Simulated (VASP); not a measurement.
# Ti: single point with PBE

Ti:

```
Ti
1.0
    -1.57738    1.57738    1.57738
     1.57738   -1.57738    1.57738
     1.57738    1.57738   -1.57738
Ti
1
Direct
  0.00000 0.00000 0.00000
```

This isn't the form of Ti at room conditions, which is hcp.

```json
{
  "Program": "VASP 6.6.1",
  "Task": "single point",
  "Functional": "PBE",
  "Potentials or basis": "VASP PAW PBE potentials, release 64 (Ti_sv)",
  "Cutoff": "520 eV",
  "k mesh": "22 × 22 × 22",
  "Occupations": "gaussian, width 0.15 eV",
  "Spin": "collinear spin",
  "Starting moments": "[0.8] μB",
  "Fixed moment": "0.8 μB",
  "Dipole correction": "no",
  "Further INCAR settings": "ALGO = Normal; EDIFF = 1e-07; NBANDS = 16"
}
```

- Pressure: 13.4 GPa
- Net moment: 0.80 μB per cell
- Site moments: Ti +0.57 μB
- Valence electrons inside the program's atomic spheres: Ti 10.39

Run time: 85 s on 1 thread of Intel(R) Xeon(R) 6975P-C (Granite Rapids) (shared host), peak memory 0.22 GiB.

Caveat: the cell stands under pressure; the total moment is fixed, so each spin has its own Fermi level and the state may be an excited one.
